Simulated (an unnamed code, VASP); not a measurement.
**Two plane-wave programs on Pb**

```
CELL_PARAMETERS angstrom
0.00000 3.50778 3.43900
3.37022 0.00000 3.43900
3.37022 3.50778 0.00000
ATOMIC_POSITIONS crystal
Pb 0.50000 0.50000 0.50000
Pb 0.75000 0.75000 0.75000
```

Change from the starting cell: strain -0.0200 x Voigt [1, -1, 0, 0, 0, 0], atoms carried along.

Alike in both runs: task single point; functional LDA; k mesh 12 × 12 × 12; occupations gaussian, width 0.15 eV; no spin polarisation.

|  | VASP | unnamed code |
| --- | --- | --- |
| version | VASP 6.6.1 | unnamed code |
| potentials or method | VASP PAW LDA potentials, release 64 (Pb_d) | scalar-relativistic, plane waves, PAW |
| plane-wave cutoff (eV) | 520 | 420 |
| valence electrons in the cell | 28 | 28 |

```tsv
	VASP	unnamed code	unnamed code less VASP
gap on the k mesh at the Fermi level (eV)	none	none	-
pressure (GPa)	-0.7	-0.7	-0.01
traceless stress, the component that is largest in VASP (GPa)	-0.25	-0.25	+0.002
```

LDA's correlation is that of Perdew and Zunger in VASP and of Perdew and Wang (1992) in the unnamed code. A gap of «none» marks a metal or a gap that the smearing closes.

Spin-orbit coupling is off throughout.

Time and hardware:

- unnamed code: 27 s of wall time on 1 thread (processor not recorded), started by `dft run input.yaml --threads 1 --pin off --max-ram 1228MiB --backend cpu --events-out ev --progress --plain --runs-dir out`.

Each run was timed once on a shared host, so it is rough. A run may also have computed things that aren't shown. The unnamed code was a development build.
